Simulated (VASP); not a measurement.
Set up this calculation in VASP 6.6.1, as the native input.

```yaml
Task: single point
Functional: PBE
Potentials_or_basis: VASP PAW PBE potentials, release 64 (Cr_pv, N)
Cutoff: 520 eV
k_mesh: 10 × 10 × 10
Occupations: gaussian, width 0.1 eV
Spin: no spin polarisation
Dipole_correction: no
Further_INCAR_settings: ALGO = Normal; EDIFF = 1e-06; NBANDS = 51
```

The structure of Cr3N lies in POSCAR:

```
Cr3N
1.0
    4.2817432127      0.0000000000      0.0000000000
    0.0000000000      4.2817432127      0.0000000000
    0.0000000000      0.0000000000      4.2817432127
Cr N
6 2
Direct
    0.2500000000      0.0000000000      0.5000000000
    0.5000000000      0.7500000000      0.0000000000
    0.7500000000      0.0000000000      0.5000000000
    0.5000000000      0.2500000000      0.0000000000
    0.0000000000      0.5000000000      0.7500000000
    0.0000000000      0.5000000000      0.2500000000
    0.0000000000      0.0000000000      0.0000000000
    0.5000000000      0.5000000000      0.5000000000
```

The cell was built from a structure type or drawn by symmetry, and may not be a known phase.

These files were run (other wordings do the same):

INCAR

```
PREC     = Accurate       # precision mode
ENCUT    = 520            # plane-wave cutoff, eV
EDIFF    = 1E-6           # SCF threshold, eV
ISMEAR   = 0              # smearing method
SIGMA    = 0.1            # smearing width, eV
LREAL    = F              # projectors in reciprocal space
LASPH    = T              # aspherical terms in the spheres
NELM     = 60             # most SCF steps
ALGO     = Normal         # electronic algorithm
ISIF     = 2              # what is computed and relaxed
LWAVE    = F              # write WAVECAR
LCHARG   = T              # write CHGCAR
GGA      = PE             # functional
LELF     = T              # ELF
LVHAR    = T            
NBANDS   = 51             # bands
```

KPOINTS

```
regular mesh
0
Gamma
  10 10 10
```

Potentials or basis: VASP PAW PBE potentials, release 64 (Cr_pv, N).

Run with:

```bash
$ cat potpaw_PBE.64/Cr_pv/POTCAR potpaw_PBE.64/N/POTCAR > POTCAR
$ mpirun -np 1 vasp_std > vasp.out
```

It gave:

The pressure is 0.1 GPa. The band gap on the k mesh is zero (bands 41 and 42 overlap by 1.93 eV).

Caveat: the run has no spin polarisation.

Wall time 4.4 min on 1 thread of Intel Xeon 8259CL, with other jobs on the host, peak memory 0.29 GiB.
